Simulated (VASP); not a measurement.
A run of VASP 6.6.1:

Contents of INCAR:

```
SYSTEM = Al7N
PREC     = Accurate       ! precision mode
ENCUT    = 600            ! plane-wave cutoff, eV
EDIFF    = 1E-6           ! SCF threshold, eV
ISMEAR   = 0              ! smearing method
SIGMA    = 0.2            ! smearing width, eV
LREAL    = .FALSE.        ! projectors in reciprocal space
LASPH    = .TRUE.         ! aspherical terms in the spheres
NELM     = 120            ! most SCF steps
ALGO     = Normal         ! electronic algorithm
ISIF     = 2              ! what is computed and relaxed
LWAVE    = .FALSE.        ! write WAVECAR
LCHARG   = .FALSE.        ! write CHGCAR
GGA      = PE             ! functional
NBANDS   = 23             ! bands
GGA_COMPAT= .FALSE.
```

KPOINTS

```
Automatic mesh
0
G
  3 3 4
  0 0 0
```

Contents of POSCAR:

```
Al7N
1.0
    5.6232988931     -0.0000000027      0.0000000000
   -2.8116494442      4.8699196959      0.0000000000
    0.0000000000      0.0000000000      4.5255811783
Al N
7 1
Direct
    0.1675363134      0.3350726267      0.0000000000
    0.1675363134      0.8324636866      0.0000000000
    0.6649273733      0.8324636866      0.0000000000
    0.9835808151      0.4917904076      0.5000000000
    0.5082095924      0.4917904076      0.5000000000
    0.5082095924      0.0164191849      0.5000000000
    0.0000000000      0.0000000000      0.5000000000
    0.6666666667      0.3333333333      0.0000000000
```

Potentials or basis: VASP PAW PBE potentials, release 64 (Al, N).

The run is started by

```bash
$ cat potpaw_PBE.64/Al/POTCAR potpaw_PBE.64/N/POTCAR > POTCAR
$ mpirun -np 1 vasp_std > vasp.out
```

Hardware: 1 thread of Intel(R) Xeon(R) Processor (Emerald Rapids), with other jobs on the host.

Task: Estimate the wall time of this run.

Result: It took 35 s on 1 thread of Intel(R) Xeon(R) Processor (Emerald Rapids) (shared host), peak memory 0.26 GiB. Counts: scf iterations 13, k points 9.
